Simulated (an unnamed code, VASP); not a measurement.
Two plane-wave programs on Ge

```
CELL_PARAMETERS angstrom
0.00000 2.80184 2.94216
2.80184 0.00000 2.94216
2.80184 2.80184 0.00000
ATOMIC_POSITIONS crystal
Ge 0.00000 0.00000 0.00000
Ge 0.25000 0.25000 0.25000
```

Alike in both runs: task single point; functional r2SCAN; k mesh 10 × 10 × 10; occupations gaussian, width 0.01 eV; no spin polarisation.

|  | VASP | unnamed code |
| --- | --- | --- |
| version | VASP 6.6.1 | unnamed code |
| potentials or method | VASP PAW PBE potentials, release 64 (Ge_d) | scalar-relativistic, plane waves, PAW |
| plane-wave cutoff (eV) | 550 | 500 |
| valence electrons in the cell | 28 | 28 |

```tsv
	VASP	unnamed code	unnamed code less VASP
gap on the k mesh at the Fermi level (eV)	0.05	0.08	+0.036
least direct gap on the mesh (eV)	0.05	0.08	+0.036
```

VASP's potentials were made for PBE, not for r2SCAN.

Time and hardware:

|  | VASP | unnamed code |
| --- | --- | --- |
| wall time | not given | 1.4 s |
| run on | 1 core | 8 threads |
| processor | AMD EPYC (Zen 3) | AMD EPYC 9R14 (Zen 4) |
| launch command | `mpirun -np 1 vasp_std > vasp.out` | `dft run input.yaml --threads 8 --pin off --max-ram 16384MiB --backend cpu --events-out ev --progress --plain --runs-dir out` |

Each time is that of a single run on a host shared with other jobs, which can slow it. A time includes anything else that the run computed. The unnamed code was a development build.
